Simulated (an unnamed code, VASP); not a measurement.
## One calculation of Os2C, two programs

```
Os C
1.0
     3.24877    0.00000    0.00000
    -1.62439    2.81352    0.00000
     0.00000    0.00000    3.50781
Os C
2 1
Direct
  0.33333 0.66667 0.50000
  0.66667 0.33333 0.50000
  0.00000 0.00000 0.00000
```

Alike in both runs: task relaxation of cell and atoms; functional r2SCAN; k mesh 6 × 6 × 6; occupations gaussian, width 0.1 eV; no spin polarisation.

|  | VASP | unnamed code |
| --- | --- | --- |
| version | VASP 6.6.1 | unnamed code |
| potentials or method | VASP PAW PBE potentials, release 64 (Os, C) | scalar-relativistic, plane waves, PAW |
| plane-wave cutoff (eV) | 600 | 500 |
| valence electrons in the cell | 20 | 36 |

```csv
,VASP,unnamed code,unnamed code less VASP
"gap on the k mesh at the Fermi level, each at its own relaxed structure (eV)",none,none,-
relaxed volume (Å³/atom),13.29,13.29,-0.005
relaxed length of the cell vector where the two differ most in proportion (Å),2.682,2.677,-0.0051
```

VASP's potentials were made for PBE, not for r2SCAN. A gap of «none» marks a metal or a gap that the smearing closes. VASP's potentials hold 20 valence electrons a cell and the unnamed code's 36, so a difference there can come from the potentials and not from the codes.

The k mesh is coarse, so the values compare programs but aren't converged. Neither program's run includes spin-orbit coupling. Noted on VASP's run: the volume moved by over 15 %.

Cost of the runs:

|  | VASP | unnamed code |
| --- | --- | --- |
| wall time | not given | 27 s |
| run on | 1 core | 1 thread |
| processor | AMD EPYC 9R45 (Zen 5) | Intel Xeon 6975P-C (Granite Rapids) |
| launch command | `mpirun -np 1 vasp_std > vasp.out` | `dft run input.yaml --threads 1 --pin off --max-ram 2560MiB --backend cpu --events-out ev --progress --plain --runs-dir out` |

Each time is that of a single run on a shared host, so it is rough. The unnamed code's time covers its whole relaxation, of 15 steps. The unnamed code was a development build. These times show the scale of the cost.
